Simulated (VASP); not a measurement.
The system is TePb4S3.

```
S Te Pb
1.0
     6.06250    0.00000    0.00000
     0.00000    6.06250    0.00000
     0.00000    0.00000    6.06250
S Te Pb
3 1 4
Direct
  0.00000 0.00000 0.00000
  0.00000 0.50000 0.50000
  0.50000 0.00000 0.50000
  0.50000 0.50000 0.00000
  0.50000 0.50000 0.50000
  0.00000 0.00000 0.50000
  0.00000 0.50000 0.00000
  0.50000 0.00000 0.00000
```

* Program: VASP 6.6.1
* Task: relaxation of volume and atoms at fixed shape
* Functional: LDA
* Potentials or basis: VASP PAW LDA potentials, release 64 (S, Te, Pb_d)
* Cutoff: 500 eV
* k mesh: 4 × 4 × 4
* Occupations: fermi-dirac, width 0.02 eV
* Spin: no spin polarisation

At the start: pressure -1.7 GPa; volume 27.85 Å³/atom.

Q: How do energy, volume and symmetry change on relaxing?

A: Over 3 steps the energy falls by 4.6 meV/atom and the volume is 27.00 Å³/atom (-3.1 %); space group Pm-3m (No. 221, to 0.1 Å) before and after.

The path:
| step | energy change (eV) | largest force (eV/Å) | pressure (GPa) | volume (Å³) |
| --- | --- | --- | --- | --- |
| 1 | 0.0000 | 0.0000 | -1.68 | 222.82 |
| 2 | -0.0318 | 0.0000 | 0.70 | 213.51 |
| 3 | -0.0371 | 0.0000 | 0.00 | 215.98 |

Final structure:
```
S Te Pb
1.0
     5.99986    0.00000    0.00000
     0.00000    5.99986    0.00000
     0.00000    0.00000    5.99986
S Te Pb
3 1 4
Cartesian
  0.0000 0.0000 0.0000
  0.0000 2.9999 2.9999
  2.9999 0.0000 2.9999
  2.9999 2.9999 0.0000
  2.9999 2.9999 2.9999
  0.0000 0.0000 2.9999
  0.0000 2.9999 0.0000
  2.9999 0.0000 0.0000
```

Cost: the LDA cell relaxation behind this (8 atoms in its input) took 4.9 min of wall time on one MPI rank of virtual AMD Turin. The command was `mpirun -np 1 vasp_std > vasp.out`. The host was shared with other jobs, which can slow a run.
